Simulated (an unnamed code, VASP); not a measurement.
# One calculation of CoO, two programs

Contents of INCAR:

```
  PREC = Accurate
  ENCUT = 600
  EDIFF = 1E-6
  ISMEAR = 0
  SIGMA = 0.1
  LREAL = F
  LASPH = T
  NELM = 150
  ALGO = Normal
  ISIF = 3
  LWAVE = F
  LCHARG = F
  ISPIN = 2
  MAGMOM = 3 0
  LORBIT = 11
  LMAXMIX = 4
  GGA = PE
  IBRION = 2
  NSW = 90
  EDIFFG = -0.04
```

The input KPOINTS:

```
regular mesh
0
Gamma
  8 8 8
```

The input POSCAR:

```
CoO
1.0
    0.0000000000      2.0909317300      2.0909317300
    2.0909317300      0.0000000000      2.0909317300
    2.0909317300      2.0909317300      0.0000000000
Co O
1 1
Direct
    0.0000000000      0.0000000000      0.0000000000
    0.7500000000      0.7500000000      0.7500000000
```

Input for the unnamed code:

```yaml
crystal:
  lattice:
    - [0.0, 2.09093173, 2.09093173]
    - [2.09093173, 0.0, 2.09093173]
    - [2.09093173, 2.09093173, 0.0]
  atoms:
    - { symbol: Co, position: [0.0, 0.0, 0.0], spin: 3.0 }
    - { symbol: O, position: [0.75, 0.75, 0.75] }
basis:
  ecutwfc: 420
kpoints:
  mp_grid: { grid: [8, 8, 8] }
hamiltonian:
  xc: pbe
scf:
  occupations: { method: gaussian, width: 0.1 }
  lower_state_search: "off"
output:
  forces: true
  stress: true
  eigenvalues: true
  populations: true
magnetization:
  spin_polarized: true
relax:
  adjacent_minimum: "off"
  f_tol: 0.04
  max_steps: 70
  cell: { stress_tol: 0.4 }
```

Alike in both runs: task relaxation of cell and atoms; functional PBE; k mesh 8 × 8 × 8; occupations gaussian, width 0.1 eV; collinear spin.

|  | VASP | unnamed code |
| --- | --- | --- |
| version | VASP 6.6.1 | unnamed code |
| potentials or method | VASP PAW PBE potentials, release 64 (Co, O), cutoff 600 eV | scalar-relativistic, plane waves, PAW |
| valence electrons in the cell | 15 | 23 |

|  | VASP | unnamed code | unnamed code less VASP |
| --- | --- | --- | --- |
| gap on the k mesh at the Fermi level, each at its own relaxed structure (eV) | none | none | - |
| net moment per atom (μB) | 1.38 | 1.40 | +0.015 |
| size of the moment on the site where the two differ most (μB) | 2.38 | 2.25 | -0.134 |
| relaxed volume (Å³/atom) | 11.38 | 11.42 | +0.032 |
| relaxed cell length with the largest relative difference (Å) | 3.181 | 3.184 | +0.0030 |

Site moments also hang on the region over which each program counts them. A gap of «none» marks a metal or a gap that the smearing closes. VASP's potentials hold 15 valence electrons a cell and the unnamed code's 23, so a difference there can come from the potentials and not from the codes.

Noted on VASP's run: the volume moved by over 15 %.

How long it took:

|  | unnamed code | VASP |
| --- | --- | --- |
| wall time | 25 s | not given |
| run on | 1 thread | 1 core |
| processor | Arm Neoverse V2 | Intel Xeon 8259CL |
| launch command | `dft run input.yaml --threads 1 --pin off --max-ram 2048MiB --backend cpu --events-out ev --progress --plain --runs-dir out` | `mpirun -np 1 vasp_std > vasp.out` |

Each run was timed once on a host shared with other jobs, which can slow it. The unnamed code's time covers its whole relaxation, of 10 steps. The unnamed code was a development build. These times show the scale of the cost.
